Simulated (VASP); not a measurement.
Set up this calculation in VASP 6.6.1, as the native input.

```yaml
Task: electric field gradients
Functional: PBE
Potentials_or_basis: VASP PAW PBE potentials, release 64 (Sb)
Cutoff: 400 eV
k_mesh: 13 × 13 × 7
Occupations: fermi-dirac, width 0.05 eV
Spin: no spin polarisation
Dipole_correction: no
Further_INCAR_settings: ALGO = Normal; EDIFF = 1e-08; NBANDS = 12
```

The structure of Sb lies in POSCAR:

```
Sb
1.0
    3.4565403489      0.0000000000      0.0000000000
   -1.7282701744      2.9934517514      0.0000000000
    0.0000000000      0.0000000000      5.3039431542
Sb
2
Direct
    0.3333333333      0.6666666667      0.2500000000
    0.6666666667      0.3333333333      0.7500000000
```

This isn't the form of Sb at room conditions, which is rhombohedral.

These files were run (other wordings do the same):

INCAR

```
  PREC = Accurate
  ENCUT = 400
  EDIFF = 1E-8
  ISMEAR = -1
  SIGMA = 0.05
  LREAL = False
  LASPH = True
  NELM = 120
  ALGO = Normal
  ISIF = 2
  LWAVE = False
  LCHARG = False
  GGA = PE
  LEFG = True
  NBANDS = 12
  GGA_COMPAT = False
```

KPOINTS

```
regular mesh
0
Gamma
  13 13 7
```

Potentials or basis: VASP PAW PBE potentials, release 64 (Sb).

The run is started by

```console
$ cat potpaw_PBE.64/Sb/POTCAR > POTCAR
$ mpirun -np 1 vasp_std > vasp.out
```

Results of the run:

```yaml
Pressure: -0.2 GPa
Band_gap_on_the_k_mesh: zero (bands 5 and 6 overlap by 6.05 eV)
Largest_electric_field_gradient_by_atom: Sb +16.8 V/Å²
```

Caveat: without QUAD_EFG the Cq values of the log hold for a quadrupole moment of 1 mb, not for the nuclei; spin-orbit coupling is left out, which moves the levels of the heavy elements.

Run time: 18 s on 1 thread of Intel(R) Xeon(R) Processor (Emerald Rapids) (shared host), peak memory 0.17 GiB.
